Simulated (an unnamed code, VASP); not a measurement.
**Sn in VASP and in the unnamed code**

```
Sn
1.0
    -2.91964    2.91964    1.59380
     2.91964   -2.91964    1.59380
     2.91964    2.91964   -1.59380
Sn
2
Direct
  0.00000 0.00000 0.00000
  0.75000 0.25000 0.50000
```

Alike in both runs: task electric field gradients; functional r2SCAN; k mesh 16 × 16 × 16; occupations gaussian, width 0.05 eV; no spin polarisation.

|  | VASP | unnamed code |
| --- | --- | --- |
| version | VASP 6.6.1 | unnamed code |
| potentials or method | VASP PAW PBE potentials, release 64 (Sn_d) | scalar-relativistic, plane waves, PAW |
| plane-wave cutoff (eV) | 440 | 500 |
| valence electrons in the cell | 28 | 28 |

|  | VASP | unnamed code | unnamed code less VASP |
| --- | --- | --- | --- |
| gap on the k mesh at the Fermi level (eV) | none | none | - |
| pressure (GPa) | 0.9 | 0.8 | -0.06 |
| traceless stress, the component that is largest in VASP (GPa) | -0.40 | -0.40 | -0.006 |
| size of Vzz on the site where it differs most (V/Å²) | 41.7 | 41.6 | -0.13 |

VASP's potentials were made for PBE, not for r2SCAN. A gap of «none» marks a metal or a gap that the smearing closes.

Time and hardware:

|  | VASP | unnamed code |
| --- | --- | --- |
| wall time | not given | 44 s |
| run on | 1 core | 1 thread |
| processor | Intel Xeon Platinum 8488C (Sapphire Rapids) | Arm Neoverse V2 |
| launch command | `mpirun -np 1 vasp_std > vasp.out` | `dft run input.yaml --threads 1 --pin off --max-ram 2560MiB --backend cpu --events-out ev --progress --plain --runs-dir out` |

Each run was timed once on a host shared with other jobs, which can slow it. A time includes anything else that the run computed. The unnamed code was a development build. These times show the scale of the cost.
